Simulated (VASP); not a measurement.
A run of VASP 6.6.1:

The input INCAR:

```
PREC = Accurate ; ENCUT = 420
EDIFF = 1E-8 ; ISMEAR = -1
SIGMA = 0.05 ; LREAL = False
LASPH = True ; NELM = 120
ALGO = Normal ; ISIF = 2
LWAVE = False ; LCHARG = False
GGA = PE ; LEFG = True
NBANDS = 11 ; GGA_COMPAT = False
```

File KPOINTS:

```
regular mesh
0
Gamma
  15 15 15
```

POSCAR

```
BP
1.0
    0.0000000000      2.2690000000      2.2690000000
    2.2690000000      0.0000000000      2.2690000000
    2.2690000000      2.2690000000      0.0000000000
B P
1 1
Direct
    0.0000000000      0.0000000000      0.0000000000
    0.7764433671      0.7764433671      0.7235566329
```

Potentials or basis: VASP PAW PBE potentials, release 64 (B, P).

Command:

```sh
$ cat potpaw_PBE.64/B/POTCAR potpaw_PBE.64/P/POTCAR > POTCAR
$ mpirun -np 1 vasp_std > vasp.out
```

Hardware: 1 thread of Intel Xeon 8259CL (shared host).

Task: Estimate the wall time of this run.

Result: Wall time 110 s on 1 thread of Intel Xeon 8259CL (shared host), peak memory 0.21 GiB. Counts: scf iterations 15, k points 512.
